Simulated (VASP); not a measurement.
Set up this calculation in VASP 6.6.1, as the native input.

```yaml
Task: single point
Functional: r2SCAN
Potentials_or_basis: VASP PAW PBE potentials, release 64 (Os_sv_GW)
Cutoff: 620 eV
k_mesh: 13 × 13 × 7
Occupations: methfessel-paxton, width 0.6 eV
Spin: no spin polarisation
Dipole_correction: no
Further_INCAR_settings: ALGO = Normal; EDIFF = 1e-06; NBANDS = 23
```

The system is Os.

```
CELL_PARAMETERS angstrom
2.73938 0.00000 0.00000
-1.36969 2.37237 0.00000
0.00000 0.00000 4.31382
ATOMIC_POSITIONS crystal
Os 0.33333 0.66667 0.25000
Os 0.66667 0.33333 0.75000
```

One way to write it, as run:

POSCAR

```
Os
1.0
    2.7393806551      0.0000000000      0.0000000000
   -1.3696903275      2.3723732379      0.0000000000
    0.0000000000      0.0000000000      4.3138178725
Os
2
Direct
    0.3333333333      0.6666666667      0.2500000000
    0.6666666667      0.3333333333      0.7500000000
```

INCAR.step1

```
SYSTEM = Os
PREC     = Accurate       ! precision mode
ENCUT    = 620            ! plane-wave cutoff, eV
ISMEAR   = 1              ! smearing method
SIGMA    = 0.6            ! smearing width, eV
LREAL    = .False.        ! projectors in reciprocal space
LASPH    = .True.         ! aspherical terms in the spheres
NELM     = 120            ! most SCF steps
NBANDS   = 23             ! bands
GGA      = PE             ! functional
ALGO     = Normal         ! electronic algorithm
EDIFF    = 1E-5           ! SCF threshold, eV
LWAVE    = .True.         ! write WAVECAR
LCHARG   = .False.        ! write CHGCAR
GGA_COMPAT= .False.
```

INCAR.step2

```
SYSTEM = Os
PREC     = Accurate       ! precision mode
ENCUT    = 620            ! plane-wave cutoff, eV
EDIFF    = 1E-6           ! SCF threshold, eV
ISMEAR   = 1              ! smearing method
SIGMA    = 0.6            ! smearing width, eV
LREAL    = .False.        ! projectors in reciprocal space
LASPH    = .True.         ! aspherical terms in the spheres
NELM     = 120            ! most SCF steps
ALGO     = Normal         ! electronic algorithm
ISIF     = 2              ! what is computed and relaxed
LWAVE    = .False.        ! write WAVECAR
LCHARG   = .False.        ! write CHGCAR
METAGGA  = R2SCAN         ! meta-GGA
LMIXTAU  = .True.       
NBANDS   = 23             ! bands
ISTART   = 1            
GGA_COMPAT= .False.
```

KPOINTS

```
regular mesh
0
Gamma
  13 13 7
  0 0 0
```

Potentials or basis: VASP PAW PBE potentials, release 64 (Os_sv_GW).

Run with:

```console
$ cat potpaw_PBE.64/Os_sv_GW/POTCAR > POTCAR
$ cp INCAR.step1 INCAR
$ mpirun -np 1 vasp_std > vasp.out
$ cp INCAR.step2 INCAR
$ mpirun -np 1 vasp_std > vasp.out
```

Results of the run:

| Quantity | Value |
| --- | --- |
| Pressure | -0.9 GPa |
| Band gap on the k mesh | zero (bands 16 and 17 overlap by 3.99 eV) |

Caveat: so wide a smearing shifts energies and pressures; the PAW data sets were made with another functional, which shifts forces and pressure a little; spin-orbit coupling is left out, which moves the levels of the heavy elements.

It took 3.7 min on 1 thread of Intel(R) Xeon(R) Platinum 8259CL CPU @ 2.50GHz (Skylake/Cascade Lake) (shared host), peak memory 0.21 GiB.
